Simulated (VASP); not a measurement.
# RaCl2: single point with PBEsol

Crystal: RaCl2.

```
Ra Cl
1.0
     0.00000    4.09043    4.09043
     4.09043    0.00000    4.09043
     4.09043    4.09043    0.00000
Ra Cl
1 2
Direct
  0.00000 0.00000 0.00000
  0.25000 0.25000 0.25000
  0.75000 0.75000 0.75000
```

* Program: VASP 6.6.1
* Task: single point
* Functional: PBEsol
* Potentials or basis: VASP PAW PBE potentials, release 64 (Ra_sv, Cl)
* Cutoff: 500 eV
* k mesh: 4 × 4 × 4
* Occupations: gaussian, width 0.05 eV
* Spin: no spin polarisation
* Dipole correction: no
* Further INCAR settings: ALGO = Normal; EDIFF = 1e-06; NBANDS = 19

```
Pressure               : -4.6 GPa
Band gap on the k mesh : 4.21 eV (least direct gap 4.29 eV)
```

Levels at points of the mesh, in eV from the valence-band top:
```tsv
k point	band 10	band 11	band 12	band 13	band 14	band 15
(0.00, 0.00, 0.00)	-0.09	-0.09	-0.09	4.21	6.11	6.11
(0.50, 0.00, 0.00)	-0.50	-0.36	-0.36	6.18	6.46	6.46
(0.50, 0.50, 0.00)	-0.16	-0.16	0.00	5.57	6.24	7.16
```

Run time: 58 s on 1 thread of Intel Xeon 8259CL, on a shared host, peak memory 0.26 GiB.

Caveat: the cell stands under tension; the PAW data sets were made with another functional, which shifts forces and pressure a little; spin-orbit coupling is left out, which moves the levels of the heavy elements. A k mesh can miss the band edges.
